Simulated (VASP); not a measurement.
# GaBi2O3 (P-3m1) in VASP: single point with PBE

Aim: the single point of GaBi2O3 with PBE.

Program: VASP 6.6.1. These are calculated values, not measurements. Logs are shortened: lines on timing, memory, paths and dates and some standing lists are left out, and cuts for length are marked.

### Step 1. The cell of the first run

It takes space group P-3m1 (No. 164, trigonal). The conventional cell has a = 3.733 Å, b = 3.733 Å, c = 8.715 Å, α = 90.00°, β = 90.00°, γ = 120.00°. Within 3.8 Å of Ga (site symmetry -3m) lie 6 O at 2.81 Å and 6 Bi at 3.59 Å and 6 Ga at 3.73 Å. Within 3.2 Å of Bi (site symmetry 3m) lie 6 O at 2.41 to 2.61 Å. Within 3.2 Å of O (site symmetry 3m) lie 3 Bi at 2.41 Å and 3 Ga at 2.81 Å. O (site symmetry -3m) has 6 Bi at 2.61 Å and 6 O at 3.34 Å within 3.4 Å.

### Step 2. Single point, PBE

INCAR reads:

```
ALGO = Normal ; EDIFF = 1E-6
ENCUT = 600 ; GGA = PE
GGA_COMPAT = False ; ISIF = 2
ISMEAR = 0 ; LASPH = True
LCHARG = True ; LELF = True
LREAL = False ; LVHAR = True
LWAVE = False ; NBANDS = 40
NELM = 120 ; PREC = Accurate
SIGMA = 0.2
```

KPOINTS reads:

```
k-points
0
Gamma
  5 5 2
```

POSCAR reads:

```
GaBi2O3
1.0
    3.7331028405      0.0000000000      0.0000000000
   -1.8665514203      3.2329618948      0.0000000000
    0.0000000000      0.0000000000      8.7152074877
Ga Bi O
1 2 3
Direct
    0.0000000000      0.0000000000      0.5000000000
    0.6666666667      0.3333333333      0.8301054599
    0.3333333333      0.6666666667      0.1698945401
    0.3333333333      0.6666666667      0.7076379741
    0.6666666667      0.3333333333      0.2923620259
    0.0000000000      0.0000000000      0.0000000000
```

Potentials or basis: VASP PAW PBE potentials, release 64 (Ga_d, Bi_d, O).

Started as:

```bash
$ cat potpaw_PBE.64/Ga_d/POTCAR potpaw_PBE.64/Bi_d/POTCAR potpaw_PBE.64/O/POTCAR > POTCAR
$ mpirun -np 1 vasp_std > vasp.out
```

OUTCAR:

```text
EDIFF = 1E-6
   ENCUT = 600
   GGA = PE
   ISIF = 2
   ISMEAR = 0
   LASPH = True
   LREAL = False
   NELM = 120
   PREC = Accurate

 ion  position               nearest neighbor table
   1  0.000  0.000  0.500-
   2  0.667  0.333  0.830-   4 2.41   4 2.41   4 2.41   6 2.61   6 2.61   6 2.61   3 3.66   3 3.66
                             3 3.66
   3  0.333  0.667  0.170-   5 2.41   5 2.41   5 2.41   6 2.61   6 2.61   6 2.61   2 3.66   2 3.66
                             2 3.66
   4  0.333  0.667  0.708-   2 2.41   2 2.41   2 2.41
   5  0.667  0.333  0.292-   3 2.41   3 2.41   3 2.41
   6  0.000  0.000  0.000-   2 2.61   3 2.61   2 2.61   3 2.61   2 2.61   3 2.61

  LATTYP: Found a hexagonal cell.
 ALAT       =     3.7331028405
 C/A-ratio  =     2.3345747117

  Lattice vectors:

 A1 = (   3.7331028405,   0.0000000000,   0.0000000000)
 A2 = (  -1.8665514203,   3.2329618948,   0.0000000000)
 A3 = (   0.0000000000,   0.0000000000,   8.7152074877)

Analysis of symmetry for initial positions (statically):
=====================================================================
 Subroutine PRICEL returns:
 Original cell was already a primitive cell.

 Routine SETGRP: Setting up the symmetry group for a
 hexagonal supercell.

 Subroutine GETGRP returns: Found 12 space group operations
 (whereof 12 operations were pure point group operations)
 out of a pool of 24 trial point group operations.

The static configuration has the point symmetry D_3d.

Analysis of symmetry for dynamics (positions and initial velocities):
=====================================================================
 Subroutine PRICEL returns:
 Original cell was already a primitive cell.

 Routine SETGRP: Setting up the symmetry group for a
 hexagonal supercell.

 Subroutine GETGRP returns: Found 12 space group operations
 (whereof 12 operations were pure point group operations)
 out of a pool of 24 trial point group operations.

The dynamic configuration has the point symmetry D_3d.

 Subroutine INISYM returns: Found 12 space group operations
 (whereof 12 operations are pure point group operations),
 and found     1 'primitive' translations

----------------------------------------------------------------------------------------

                                     Primitive cell

[... 83 lines left out ...]
   EDIFF  = 0.1E-05   stopping-criterion for ELM
   LREAL  =      F    real-space projection
   EDIFFG = 0.1E-04   stopping-criterion for IOM
   NSW    =      0    number of steps for IOM
   IBRION =     -1    ionic relax: 0-MD 1-quasi-New 2-CG
   NFREE  =      0    steps in history (QN), initial steepest desc. (CG)
   ISIF   =      2    stress and relaxation
   ISYM   =      2    0-nonsym 1-usesym 2-fastsym
   POTIM  = 0.5000    time-step for ionic-motion
   TEBEG  =    0.0;   TEEND  =   0.0 temperature during run
   PSTRESS=    0.0 pullay stress
   NELECT =      61.0000    total number of electrons
   NUPDOWN=      -1.0000    fix difference up-down
   EMIN   =  10.00;   EMAX   =-10.00  energy-range for DOS
   EFERMI =   0.00;   METHOD = LEGACY
   ISMEAR =     0;   SIGMA  =   0.20  broadening in eV -4-tet -1-fermi 0-gaus
   EFERMI_NEDOS =   21; number of points for ismear=-14 and -15
   IALGO  =     38    algorithm
   IMIX   =      4    mixing-type and parameters
     AMIX     =   0.40;   BMIX     =  1.00
     AMIX_MAG =   1.60;   BMIX_MAG =  1.00
  volume/ion in A,a.u.               =      17.53       118.30
  Fermi-wavevector in a.u.,A,eV,Ry     =   1.365218  2.579888 25.358815  1.863820
  Thomas-Fermi vector in A             =   2.491466
   LORBIT       =      0    0 simple, 1 ext, 2 COOP (PROOUT), +10 PAW based schemes
   GGA     = PE    functional components
   LHFCALC =     F    Hartree Fock is set to
   AEXX    =    0.0000 exact exchange contribution
   IVDW    =     0    specifies the selected vdW correction
   LEPSILON=     F    determine dielectric tensor
   LRPA    =     F    only Hartree local field effects (RPA)
 non-spin polarized calculation
 Gauss-broadening in eV      SIGMA  =   0.20
  energy-cutoff  :      600.00
  volume of cell :      105.18
 maximum number of plane-waves:      3527
 NGX is ok and might be reduce to    30

 number of electron      61.0000014 magnetization

 Free energy of the ion-electron system (eV)
  ---------------------------------------------------
  ext. energy  EPLUGINS =         0.00000000
  ---------------------------------------------------
  free energy    TOTEN  =       -30.00112162 eV

  energy without entropy =      -29.96784361  energy(sigma->0) =      -29.98448261

 E-fermi :   6.7855     XC(G=0): -10.5092

 val. band max:        6.7103581039   @ k =   0.4000  -0.0000   0.0000
 cond. band min:       6.8694621606   @ k =   0.4000   0.2000   0.5000
 fundamental gap:      0.1591040566
 Fermi energy:         6.7855075854

 k-point     1 :       0.0000    0.0000    0.0000
  band No.  band energies     occupation
      1     -16.8316      2.00000
      2     -16.8305      2.00000
      3     -16.8275      2.00000
      4     -16.8275      2.00000
      5     -16.8271      2.00000
      6     -16.8271      2.00000
[... 419 lines left out ...]
     39      10.5965      0.00000
     40      14.9893      0.00000

------------------------ aborting loop because EDIFF is reached ----------------------------------------

  FORCE on cell =-STRESS in cart. coord.  units (eV):
  Direction    XX          YY          ZZ          XY          YZ          ZX
  --------------------------------------------------------------------------------------
  -------------------------------------------------------------------------------------
  Total       -0.0009568     -0.0009568      0.2721781      0.0000000      0.0000000     -0.0000000
  in kB       -0.0145742     -0.0145742      4.1458684      0.0000000      0.0000000     -0.0000000
  external PRESSURE =       1.3722400 kB  Pullay stress =       0.0000000 kB

 VOLUME and BASIS-vectors are now :
 -----------------------------------------------------------------------------
  energy-cutoff  :      600.00
  volume of cell :      105.18
      direct lattice vectors                 reciprocal lattice vectors
     3.733102840  0.000000000  0.000000000     0.267873681  0.154656942  0.000000000
    -1.866551420  3.232961895  0.000000000     0.000000000  0.309313884  0.000000000
     0.000000000  0.000000000  8.715207488     0.000000000  0.000000000  0.114741961

 POSITION                                       TOTAL-FORCE (eV/Angst)
 -----------------------------------------------------------------------------------
      0.00000      0.00000      4.35760        -0.000000      0.000000      0.000000
      1.86655      1.07765      7.23454        -0.000000      0.000000      0.011924
     -0.00000      2.15531      1.48067        -0.000000     -0.000000     -0.011924
     -0.00000      2.15531      6.16721        -0.000000      0.000000     -0.012401
      1.86655      1.07765      2.54800         0.000000     -0.000000      0.012401
      0.00000      0.00000      0.00000        -0.000000      0.000000      0.000000
 -----------------------------------------------------------------------------------
    total drift:                               -0.000000      0.000000      0.000000

  FREE ENERGIE OF THE ION-ELECTRON SYSTEM (eV)
  ---------------------------------------------------
  free  energy   TOTEN  =       -30.0011216179 eV

  energy  without entropy=      -29.9678436069  energy(sigma->0) =      -29.98448261
```

Wall time 1.7 min (1 thread of Intel Xeon (Emerald Rapids), shared host); peak memory 0.25 GiB.

Results:

* Free energy: -30.0011 eV
* Pressure: 0.1 GPa
* Largest force: 0.012 eV/Å
* Band gap on the k mesh: zero (an odd number of electrons rules out a gap without spin polarisation)

Forces in eV/Å, atoms in the order of the input:
```
Ga   0.000  0.000  0.000
Bi   0.000  0.000  0.012
Bi   0.000  0.000 -0.012
O    0.000  0.000 -0.012
O    0.000  0.000  0.012
O    0.000  0.000  0.000
```

Caveat: the k points lie up to 0.39 Å⁻¹ apart, too coarse for converged energies and pressures of a metal; spin-orbit coupling is left out, which moves the levels of the heavy elements; an odd number of electrons without spin polarisation forces a metal; a magnetic or distorted state may lie lower.

The gap in the log of VASP goes by the Fermi energy; the results here count the filled bands.